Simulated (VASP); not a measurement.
Mo6CO, 8 atoms in the cell. The cell holds a slab with vacuum, 8 atoms: a = 4.470 Å, b = 4.470 Å, c = 22.259 Å, α = 90.00°, β = 90.00°, γ = 120.00°. 

| Quantity | Value |
| --- | --- |
| Program | VASP 6.6.1 |
| Task | single point |
| Functional | PBE |
| Potentials or basis | VASP PAW PBE potentials, release 64 (Mo_sv, C, O) |
| Cutoff | 520 eV |
| k mesh | 6 × 6 × 1 |
| Occupations | gaussian, width 0.1 eV |
| Spin | no spin polarisation |
| Dipole correction | yes |
| Further INCAR settings | ALGO = Normal; EDIFF = 1e-06; NBANDS = 57 |

Potentials or basis: VASP PAW PBE potentials, release 64 (Mo_sv, C, O).

Command:

```sh
$ cat potpaw_PBE.64/Mo_sv/POTCAR potpaw_PBE.64/C/POTCAR potpaw_PBE.64/O/POTCAR > POTCAR
$ mpirun -np 1 vasp_std > vasp.out
```

Hardware: 1 thread of AMD EPYC 9R45 96-Core Processor (Zen 5), with other jobs on the host.

**Question.** How long does it take, and how much memory?

**Answer.** It took 7.2 min on 1 thread of AMD EPYC 9R45 96-Core Processor (Zen 5), on a shared host, peak memory 0.61 GiB. Counts: scf iterations 32, k points 13.
